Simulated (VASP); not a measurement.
Set up this calculation in VASP 6.6.1, as the native input.

```yaml
Task: single point
Functional: PBE
Potentials_or_basis: VASP PAW PBE potentials, release 64 (Te, Pb_d, S)
Cutoff: 500 eV
k_mesh: 4 × 4 × 1
Occupations: gaussian, width 0.15 eV
Spin: no spin polarisation
Dipole_correction: no
Further_INCAR_settings: ALGO = Normal; EDIFF = 1e-06; NBANDS = 31
```

The structure of TePbS4 lies in POSCAR:

```
TePbS4
1.0
    3.7776499591      0.0000000000      0.0000000000
   -1.8888249795      3.2715408312      0.0000000000
    0.0000000000      0.0000000000     21.7895442749
Te Pb S
1 1 4
Direct
    0.0000000000      0.0000000000      0.1694182990
    0.3333333333      0.6666666667      0.4335581568
    0.0000000000      0.0000000000      0.5093087321
    0.3333333333      0.6666666667      0.0930544066
    0.3333333333      0.6666666667      0.2465641857
    0.0000000000      0.0000000000      0.3537012498
```

The cell was generated, and may not be a known phase.

These files were run (other wordings do the same):

INCAR

```
SYSTEM = TePbS4
PREC = Accurate
ENCUT = 500
EDIFF = 1E-6
ISMEAR = 0
SIGMA = 0.15
LREAL = .FALSE.
LASPH = .TRUE.
NELM = 120
ALGO = Normal
ISIF = 2
LWAVE = .FALSE.
LCHARG = .TRUE.
GGA = PE
LELF = .TRUE.
LVHAR = .TRUE.
NBANDS = 31
GGA_COMPAT = .FALSE.
```

KPOINTS

```
regular mesh
0
G
  4 4 1
  0 0 0
```

Potentials or basis: VASP PAW PBE potentials, release 64 (Te, Pb_d, S).

Launch:

```console
$ cat potpaw_PBE.64/Te/POTCAR potpaw_PBE.64/Pb_d/POTCAR potpaw_PBE.64/S/POTCAR > POTCAR
$ mpirun -np 1 vasp_std > vasp.out
```

Results of the run:

```json
{
  "Largest force": "0.033 eV/Å",
  "Band gap on the k mesh": "0.12 eV (least direct gap 0.48 eV)"
}
```

Caveat: the k points lie up to 0.48 Å⁻¹ apart; there is no dipole correction, which matters where the two faces differ; spin-orbit coupling is left out, which moves the levels of the heavy elements.

Run time: 120 s on 1 thread of Intel Xeon 8481C, on a shared host, peak memory 0.35 GiB.
